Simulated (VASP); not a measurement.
# CdI2 (R-3m) in VASP: single point with r2SCAN

Aim: the single point of CdI2 with r2SCAN.

Program: VASP 6.6.1. These are calculated values, not measurements. Logs are shortened: lines on timing, memory, paths and dates and some standing lists are left out, and cuts for length are marked.

## (1) The cell of the first run

Symmetry: R-3m, No. 166, trigonal system. The conventional cell has a = 4.251 Å, b = 4.251 Å, c = 19.438 Å, α = 90.00°, β = 90.00°, γ = 120.00°. Within 3.9 Å of Cd (site symmetry -3m) lie 6 I at 2.97 Å. I (site symmetry 3m) has 3 Cd at 2.97 Å and 3 I at 3.97 Å within 4.0 Å.

## (2) Single point, r2SCAN (uniaxial z strain -6.0%)

Input file POSCAR:

```
CdI2
1.0
    2.1252724251      1.2270266067      6.4793882750
   -2.1252724251      1.2270266067      6.4793882750
    0.0000000000     -2.4540532135      6.4793882750
Cd I
1 2
Direct
    0.0000000000      0.0000000000      0.0000000000
    0.2468262271      0.2468262271      0.2468262271
    0.7531737729      0.7531737729      0.7531737729
```

Input file INCAR.step1:

```
SYSTEM = CdI2
PREC     = Accurate       ! precision mode
ENCUT    = 520            ! plane-wave cutoff, eV
ISMEAR   = 0              ! smearing method
SIGMA    = 0.01           ! smearing width, eV
LREAL    = .False.        ! projectors in reciprocal space
LASPH    = .True.         ! aspherical terms in the spheres
NELM     = 100            ! most SCF steps
NBANDS   = 20             ! bands
GGA      = PE             ! functional
ALGO     = Normal         ! electronic algorithm
EDIFF    = 1E-4           ! SCF threshold, eV
LWAVE    = .True.         ! write WAVECAR
LCHARG   = .False.        ! write CHGCAR
```

Input file INCAR.step2:

```
SYSTEM = CdI2
PREC     = Accurate       ! precision mode
ENCUT    = 520            ! plane-wave cutoff, eV
EDIFF    = 1E-6           ! SCF threshold, eV
ISMEAR   = 0              ! smearing method
SIGMA    = 0.01           ! smearing width, eV
LREAL    = .False.        ! projectors in reciprocal space
LASPH    = .True.         ! aspherical terms in the spheres
NELM     = 100            ! most SCF steps
ALGO     = Normal         ! electronic algorithm
ISIF     = 2              ! what is computed and relaxed
LWAVE    = .False.        ! write WAVECAR
LCHARG   = .False.        ! write CHGCAR
METAGGA  = R2SCAN         ! meta-GGA
LMIXTAU  = .True.       
NBANDS   = 20             ! bands
ISTART   = 1
```

Input file KPOINTS:

```
Automatic mesh
0
Gamma
  8 8 8
  0 0 0
```

Potentials or basis: VASP PAW PBE potentials, release 64 (Cd, I).

The run is started by

```sh
> cat potpaw_PBE.64/Cd/POTCAR potpaw_PBE.64/I/POTCAR > POTCAR
> cp INCAR.step1 INCAR
> mpirun -np 1 vasp_std > vasp.out
> cp INCAR.step2 INCAR
> mpirun -np 1 vasp_std > vasp.out
```

OUTCAR:

```text
SYSTEM = CdI2
   PREC = Accurate
   ENCUT = 520
   EDIFF = 1E-6
   ISMEAR = 0
   LREAL = .False.
   LASPH = .True.
   NELM = 100
   ISIF = 2
   METAGGA = R2SCAN
   ISTART = 1

 ion  position               nearest neighbor table
   1  0.000  0.000  0.000-   3 2.97   3 2.97   2 2.97   2 2.97   3 2.97   2 2.97
   2  0.247  0.247  0.247-   1 2.97   1 2.97   1 2.97
   3  0.753  0.753  0.753-   1 2.97   1 2.97   1 2.97

  LATTYP: Found a trigonal (rhomboedric) cell.
 ALAT       =     6.9285532106
 COS(alpha) =     0.8118197257

  Lattice vectors:

 A1 = (   2.1252724251,   1.2270266067,   6.4793882750)
 A2 = (  -2.1252724251,   1.2270266067,   6.4793882750)
 A3 = (   0.0000000000,  -2.4540532135,   6.4793882750)

Analysis of symmetry for initial positions (statically):
=====================================================================
 Subroutine PRICEL returns:
 Original cell was already a primitive cell.

 Routine SETGRP: Setting up the symmetry group for a
 trigonal (rhombohedral) supercell.

 Subroutine GETGRP returns: Found 12 space group operations
 (whereof 12 operations were pure point group operations)
 out of a pool of 12 trial point group operations.

The static configuration has the point symmetry D_3d.

Analysis of symmetry for dynamics (positions and initial velocities):
=====================================================================
 Subroutine PRICEL returns:
 Original cell was already a primitive cell.

 Routine SETGRP: Setting up the symmetry group for a
 trigonal (rhombohedral) supercell.

 Subroutine GETGRP returns: Found 12 space group operations
 (whereof 12 operations were pure point group operations)
 out of a pool of 12 trial point group operations.

The dynamic configuration has the point symmetry D_3d.

 Subroutine INISYM returns: Found 12 space group operations
 (whereof 12 operations are pure point group operations),
 and found     1 'primitive' translations

----------------------------------------------------------------------------------------

                                     Primitive cell

  volume of cell :     101.3804

  direct lattice vectors                    reciprocal lattice vectors
     2.125272425  1.227026607  6.479388275     0.235263957  0.135829709  0.051445186
    -2.125272425  1.227026607  6.479388275    -0.235263957  0.135829709  0.051445186
     0.000000000 -2.454053213  6.479388275     0.000000000 -0.271659418  0.051445186

  length of vectors
     6.928553211  6.928553211  6.928553211     0.276487696  0.276487696  0.276487696

  position of ions in fractional coordinates (direct lattice)
     0.000000000  0.000000000  0.000000000
     0.246826227  0.246826227  0.246826227
     0.753173773  0.753173773  0.753173773

  ion indices of the primitive-cell ions
   primitive index   ion index
                 1           1
                 2           2
                 3           3

----------------------------------------------------------------------------------------

 KPOINTS: Automatic mesh

Automatic generation of k-mesh.
 Grid dimensions read from file:
 generate k-points for:    8    8    8

 Generating k-lattice:

  Cartesian coordinates                     Fractional coordinates (reciprocal lattice)
     0.029407995  0.016978714  0.006430648     0.125000000  0.000000000  0.000000000
    -0.029407995  0.016978714  0.006430648     0.000000000  0.125000000  0.000000000
     0.000000000 -0.033957427  0.006430648    -0.000000000 -0.000000000  0.125000000

  Length of vectors
     0.034560962  0.034560962  0.034560962

  Shift w.r.t. Gamma in fractional coordinates (k-lattice)
     0.000000000  0.000000000  0.000000000

 Subroutine IBZKPT returns following result:
 ===========================================

 Found     65 irreducible k-points:

 Following reciprocal coordinates:
            Coordinates               Weight
  0.000000  0.000000  0.000000      1.000000
  0.125000 -0.000000  0.000000      6.000000
  0.250000 -0.000000  0.000000      6.000000
  0.375000 -0.000000 -0.000000      6.000000
  0.500000 -0.000000  0.000000      3.000000
  0.125000  0.125000  0.000000      6.000000
[... 16 lines left out ...]
  0.250000  0.125000  0.125000      6.000000
  0.375000  0.125000  0.125000      6.000000
 [... further k-points ...]
   k-points           NKPTS =     65   k-points in BZ     NKDIM =     65   number of bands    NBANDS=     20
   number of dos      NEDOS =    301   number of ions     NIONS =      3
   total plane-waves  NPLWV = 157464
   dimension x,y,z NGX =    54 NGY =   54 NGZ =   54
   dimension x,y,z NGXF=   108 NGYF=  108 NGZF=  108
   ions per type =               1   2
   NGX,Y,Z   is equivalent  to a cutoff of  12.96, 12.96, 12.96 a.u.
   NGXF,Y,Z  is equivalent  to a cutoff of  25.91, 25.91, 25.91 a.u.
 SYSTEM =  CdI2
   PREC   = accura    normal or accurate (medium, high low for compatibility)
   ISTART =      1    job   : 0-new  1-cont  2-samecut
   ICHARG =      0    charge: 1-file 2-atom 10-const
   ISPIN  =      1    spin polarized calculation?
   LNONCOLLINEAR =      F non collinear calculations
   LSORBIT =      F    spin-orbit coupling
   LASPH  =      T    aspherical Exc in radial PAW
   ENCUT  =  520.0 eV  38.22 Ry    6.18 a.u.  12.88 12.88 12.88*2*pi/ulx,y,z
   NELM   =    100;   NELMIN=  2; NELMDL=  0     # of ELM steps
   EDIFF  = 0.1E-05   stopping-criterion for ELM
   LREAL  =      F    real-space projection
   EDIFFG = 0.1E-04   stopping-criterion for IOM
   NSW    =      0    number of steps for IOM
   IBRION =     -1    ionic relax: 0-MD 1-quasi-New 2-CG
   NFREE  =      0    steps in history (QN), initial steepest desc. (CG)
   ISIF   =      2    stress and relaxation
   ISYM   =      2    0-nonsym 1-usesym 2-fastsym
   POTIM  = 0.5000    time-step for ionic-motion
   TEBEG  =    0.0;   TEEND  =   0.0 temperature during run
   PSTRESS=    0.0 pullay stress
   NELECT =      26.0000    total number of electrons
   NUPDOWN=      -1.0000    fix difference up-down
   EMIN   =  10.00;   EMAX   =-10.00  energy-range for DOS
   EFERMI =   0.00;   METHOD = LEGACY
   ISMEAR =     0;   SIGMA  =   0.01  broadening in eV -4-tet -1-fermi 0-gaus
   EFERMI_NEDOS =   21; number of points for ismear=-14 and -15
   IALGO  =     38    algorithm
   IMIX   =      4    mixing-type and parameters
     AMIX     =   0.40;   BMIX     =  1.00
     AMIX_MAG =   1.60;   BMIX_MAG =  1.00
  volume/ion in A,a.u.               =      33.79       228.05
  Fermi-wavevector in a.u.,A,eV,Ry     =   1.040115  1.965532 14.719314  1.081839
  Thomas-Fermi vector in A             =   2.174676
   LORBIT       =      0    0 simple, 1 ext, 2 COOP (PROOUT), +10 PAW based schemes
   METAGGA = R2SCAN    functional components
   LHFCALC =     F    Hartree Fock is set to
   AEXX    =    0.0000 exact exchange contribution
   IVDW    =     0    specifies the selected vdW correction
   LEPSILON=     F    determine dielectric tensor
   LRPA    =     F    only Hartree local field effects (RPA)
 non-spin polarized calculation
 Gauss-broadening in eV      SIGMA  =   0.01
  energy-cutoff  :      520.00
  volume of cell :      101.38
 maximum number of plane-waves:      2745
 NGX is ok and might be reduce to    54
   NGX = 25   NGY = 25   NGZ = 25

 number of electron      25.9999999 magnetization

 Free energy of the ion-electron system (eV)
  ---------------------------------------------------
  ext. energy  EPLUGINS =         0.00000000
  ---------------------------------------------------
  free energy    TOTEN  =       -71.27738955 eV

  energy without entropy =      -71.27738955  energy(sigma->0) =      -71.27738955

 E-fermi :   2.4701     XC(G=0):  -9.2937

 val. band max:        2.4233279170   @ k =  -0.1250   0.1250   0.0000
 cond. band min:       4.6334351672   @ k =   0.5000   0.5000   0.0000
 fundamental gap:      2.2101072502
 Fermi energy:         2.4700672931

 k-point     1 :       0.0000    0.0000    0.0000
  band No.  band energies     occupation
      1     -10.4247      2.00000
      2      -9.4745      2.00000
      3      -5.6867      2.00000
      4      -5.6867      2.00000
      5      -5.5546      2.00000
      6      -5.4624      2.00000
[... 12 lines left out ...]
     19      11.1725      0.00000
     20      11.4917      0.00000

 k-point     2 :       0.1250   -0.0000    0.0000
  band No.  band energies     occupation
      1     -10.3373      2.00000
      2      -9.4781      2.00000
      3      -5.6751      2.00000
      4      -5.6393      2.00000
      5      -5.5367      2.00000
      6      -5.4660      2.00000
[... 12 lines left out ...]
     19      11.4248      0.00000
     20      11.9757      0.00000

 k-point     3 :       0.2500   -0.0000    0.0000
  band No.  band energies     occupation
      1     -10.1083      2.00000
      2      -9.4878      2.00000
      3      -5.6553      2.00000
      4      -5.5615      2.00000
      5      -5.4838      2.00000
      6      -5.4506      2.00000
[... 12 lines left out ...]
     19      10.9757      0.00000
     20      12.0860      0.00000

 k-point     4 :       0.3750   -0.0000   -0.0000
  band No.  band energies     occupation
      1      -9.8418      2.00000
      2      -9.5063      2.00000
      3      -5.6481      2.00000
      4      -5.5505      2.00000
      5      -5.4659      2.00000
      6      -5.4167      2.00000
[... 429 lines left out ...]
 k-point    23 :       0.2500    0.1250    0.1250
  band No.  band energies     occupation
      1     -10.2934      2.00000
      2      -9.5398      2.00000
      3      -5.6746      2.00000
      4      -5.6459      2.00000
      5      -5.5302      2.00000
      6      -5.4664      2.00000
[... 12 lines left out ...]
     19      11.6106      0.00000
     20      11.6440      0.00000

 k-point    24 :       0.3750    0.1250    0.1250
  band No.  band energies     occupation
      1     -10.0609      2.00000
      2      -9.5445      2.00000
      3      -5.6547      2.00000
      4      -5.5745      2.00000
      5      -5.4807      2.00000
      6      -5.4591      2.00000
[... 12 lines left out ...]
     19      10.6558      0.00000
     20      11.9870      0.00000

 [... further k-points ...]

------------------------ aborting loop because EDIFF is reached ----------------------------------------

  FORCE on cell =-STRESS in cart. coord.  units (eV):
  Direction    XX          YY          ZZ          XY          YZ          ZX
  --------------------------------------------------------------------------------------
  -------------------------------------------------------------------------------------
  Total        1.2069988      1.2069988      2.0140682      0.0000000     -0.0000000      0.0000000
  in kB       19.0749578     19.0749578     31.8295795      0.0000000     -0.0000000      0.0000000
  external PRESSURE =      23.3264984 kB  Pullay stress =       0.0000000 kB

 VOLUME and BASIS-vectors are now :
 -----------------------------------------------------------------------------
  energy-cutoff  :      520.00
  volume of cell :      101.38
      direct lattice vectors                 reciprocal lattice vectors
     2.125272425  1.227026607  6.479388275     0.235263957  0.135829709  0.051445186
    -2.125272425  1.227026607  6.479388275    -0.235263957  0.135829709  0.051445186
     0.000000000 -2.454053213  6.479388275     0.000000000 -0.271659418  0.051445186

 POSITION                                       TOTAL-FORCE (eV/Angst)
 -----------------------------------------------------------------------------------
      0.00000      0.00000      0.00000         0.000000      0.000000     -0.000000
      0.00000     -0.00000      4.79785         0.000000      0.000000     -0.015909
      0.00000     -0.00000     14.64032         0.000000     -0.000000      0.015909
 -----------------------------------------------------------------------------------
    total drift:                               -0.000000     -0.000000      0.000000

  FREE ENERGIE OF THE ION-ELECTRON SYSTEM (eV)
  ---------------------------------------------------
  free  energy   TOTEN  =       -71.2773895481 eV

  energy  without entropy=      -71.2773895481  energy(sigma->0) =      -71.27738955
```

Run time: 16 min. Hardware: 1 thread of Intel Xeon Platinum 8559C (Emerald Rapids), shared host; peak memory 0.49 GiB.

Results:

| Property | Result |
| --- | --- |
| Free energy | -71.2774 eV |
| Pressure | 2.3 GPa |
| Largest force | 0.016 eV/Å |
| Band gap on the k mesh | 2.21 eV (least direct gap 2.34 eV) |

Forces in eV/Å, atoms in the order of the input:
```
Cd   0.000  0.000  0.000
I    0.000  0.000 -0.016
I    0.000  0.000  0.016
```

Caveat: the cell differs from its parent crystal (uniaxial z strain -6.0%); the PAW data sets were made with another functional, which shifts forces and pressure a little; spin-orbit coupling is left out, which moves the levels of the heavy elements. A k mesh can miss the band edges.
